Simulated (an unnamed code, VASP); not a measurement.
## One calculation of TiAgHg2, two programs

```
CELL_PARAMETERS angstrom
4.06528 0.00000 0.00000
0.00000 4.06528 0.00000
0.00000 0.00000 3.97712
ATOMIC_POSITIONS crystal
Ti 0.50000 0.50000 0.00000
Ag 0.00000 0.00000 0.00000
Hg 0.00000 0.50000 0.50000
Hg 0.50000 0.00000 0.50000
```

Change from the starting cell: volume scaled by 0.94, crystal datasets.

Alike in both runs: task electric field gradients; functional PBEsol; k mesh 8 × 8 × 8; occupations fermi-dirac, width 0.03 eV; no spin polarisation.

```csv
,VASP,unnamed code
version,VASP 6.6.1,unnamed code
potentials or method,"VASP PAW PBE potentials, release 64 (Ti_sv, Ag, Hg), cutoff 520 eV","all-electron PAW with datasets made for the crystal, scalar-relativistic"
```

|  | VASP | unnamed code | unnamed code less VASP |
| --- | --- | --- | --- |
| pressure (GPa) | 19.0 | 18.1 | -0.84 |
| traceless stress, the component that is largest in VASP (GPa) | -1.54 | -1.42 | +0.118 |
| size of Vzz on the site where it differs most (V/Å²) | 173.5 | 151.5 | -22.04 |

VASP's potentials were made for PBE, not for PBEsol. The unnamed code ran all-electron here, and VASP with PAW potentials.

Neither program's run includes spin-orbit coupling.

Cost of the runs:

- unnamed code: 57 s of wall time on 1 thread of an Arm Neoverse V2, started by `dft run input.yaml --threads 1 --pin off --max-ram 4096MiB --backend cpu --events-out ev --progress --plain --runs-dir out`.

Each time is that of a single run on a shared host, so it is rough. A time includes anything else that the run computed. The unnamed code was a development build.
